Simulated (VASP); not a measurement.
A run of VASP 6.6.1 is set up as follows.

INCAR

```
SYSTEM = KLi2VF6
PREC = Accurate ; ENCUT = 750
EDIFF = 1E-6 ; ISMEAR = 1
SIGMA = 0.05 ; LREAL = .False.
LASPH = .True. ; NELM = 120
ALGO = Normal ; ISIF = 2
LWAVE = .False. ; LCHARG = .True.
GGA = PE ; LELF = .True.
LVHAR = .True. ; NBANDS = 46
GGA_COMPAT = .False.
```

The input KPOINTS:

```
regular mesh
0
Gamma
  4 4 4
  0 0 0
```

The input POSCAR:

```
KLi2VF6
1.0
    0.0000000000      4.0317800000      4.0317800000
    4.0317800000      0.0000000000      4.0317800000
    4.0317800000      4.0317800000      0.0000000000
F K V Li
6 1 1 2
Direct
    0.7850000000      0.2150000000      0.2150000000
    0.2150000000      0.7850000000      0.2150000000
    0.2150000000      0.7850000000      0.7850000000
    0.7850000000      0.2150000000      0.7850000000
    0.2150000000      0.2150000000      0.7850000000
    0.7850000000      0.7850000000      0.2150000000
    0.5000000000      0.5000000000      0.5000000000
    0.0000000000      0.0000000000      0.0000000000
    0.2500000000      0.2500000000      0.2500000000
    0.7500000000      0.7500000000      0.7500000000
```

Potentials or basis: VASP PAW PBE potentials, release 64 (F, K_sv, V_sv, Li_sv).

Command:

```console
$ cat potpaw_PBE.64/F/POTCAR potpaw_PBE.64/K_sv/POTCAR potpaw_PBE.64/V_sv/POTCAR potpaw_PBE.64/Li_sv/POTCAR > POTCAR
$ mpirun -np 1 vasp_std > vasp.out
```

(1) Predict the largest force.

(2) Predict the pressure.

(3) Predict the band gap on the k mesh.

Answers

(1) 4.303 eV/Å.

(2) 28.2 GPa.

(3) zero (bands 35 and 36 overlap by 0.20 eV).

Caveat: the cell stands under pressure; the run has no spin polarisation; semilocal functionals often make such compounds metallic where correlation or magnetic order opens a gap, which also shifts bond lengths; forces of over 1 eV/Å act on the atoms, so gaps and moduli don't describe the material at rest.

Run time: the PBE single point behind this (10 atoms in its input) took 3 min (wall time) on one MPI rank of Intel Xeon (Emerald Rapids). The host was shared, so the time is rough.
